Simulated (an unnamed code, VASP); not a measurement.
**MgS: VASP beside the unnamed code**

```xyz
2
Lattice="0.0000 2.7883 2.7883 2.7883 0.0000 2.7883 2.7883 2.7883 0.0000" Properties=species:S:1:pos:R:3 pbc="T T T"
Mg    0.0000    0.0000    0.0000
S     1.3941    1.3941    1.3941
```

Alike in both runs: task single point; functional r2SCAN; dispersion D3(BJ); k mesh 6 × 6 × 6; occupations gaussian, width 0.05 eV; no spin polarisation.

```csv
,VASP,unnamed code
version,VASP 6.6.1,unnamed code
potentials or method,"VASP PAW PBE potentials, release 64 (Mg, S)","scalar-relativistic, plane waves, PAW"
plane-wave cutoff (eV),660,500
valence electrons in the cell,8,16
```

|  | VASP | unnamed code | unnamed code less VASP |
| --- | --- | --- | --- |
| gap on the k mesh at the Fermi level (eV) | 4.28 | 4.28 | -0.001 |
| least direct gap on the mesh (eV) | 4.38 | 4.39 | +0.012 |
| pressure (GPa) | 1.7 | 2.0 | +0.25 |

VASP's potentials were made for PBE, not for r2SCAN. VASP's potentials hold 8 valence electrons a cell and the unnamed code's 16, so a difference there can come from the potentials and not from the codes. The unnamed code's warnings: dispersion damping borrowed.

Time and hardware:

|  | VASP | unnamed code |
| --- | --- | --- |
| wall time | not given | 7.9 s |
| run on | 1 core | 1 thread |
| processor | Intel Xeon 8259CL | Intel Xeon at 2.5 GHz (Skylake/Cascade Lake) |
| launch command | `mpirun -np 1 vasp_std > vasp.out` | `dft run input.yaml --threads 1 --pin off --max-ram 2560MiB --backend cpu --events-out ev --progress --plain --runs-dir out` |

Each run was timed once on a shared host, so it is rough. A run may also have computed things that aren't shown. The unnamed code was a development build.
